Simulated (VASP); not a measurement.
GaP: single point with PBE

Crystal: GaP.

```
Ga P
1.0
     0.00000    2.75330    2.75330
     2.75330    0.00000    2.75330
     2.75330    2.75330    0.00000
Ga P
1 1
Direct
  0.00000 0.00000 0.00000
  0.25000 0.25000 0.25000
```

* Program: VASP 6.6.1
* Task: single point
* Functional: PBE
* Potentials or basis: VASP PAW PBE potentials, release 64 (Ga_d, P)
* Cutoff: 500 eV
* k mesh: 10 × 10 × 10
* Occupations: gaussian, width 0.02 eV
* Spin: no spin polarisation
* Dipole correction: no
* Further INCAR settings: ALGO = Normal; EDIFF = 1e-06; NBANDS = 16

```yaml
Pressure: -0.1 GPa
Band_gap_on_the_k_mesh: 1.57 eV
```

Levels at points of the mesh, in eV from the valence-band top:
```csv
k point,band 5,band 6,band 7,band 8,band 9,band 10,band 11,band 12,band 13,band 14
"(0.00, 0.00, 0.00)",-14.41,-12.26,0.00,0.00,0.00,1.57,3.90,3.90,3.90,8.68
"(0.50, 0.00, 0.00)",-14.40,-10.30,-6.46,-1.07,-1.07,1.58,4.73,4.73,8.22,10.67
"(0.50, 0.50, 0.00)",-14.39,-9.44,-6.61,-2.58,-2.58,1.72,1.85,10.37,10.37,10.92
```

Run time: 41 s on 1 thread of AMD EPYC 7R13 (shared host), peak memory 0.17 GiB.

A k mesh can miss the band edges.
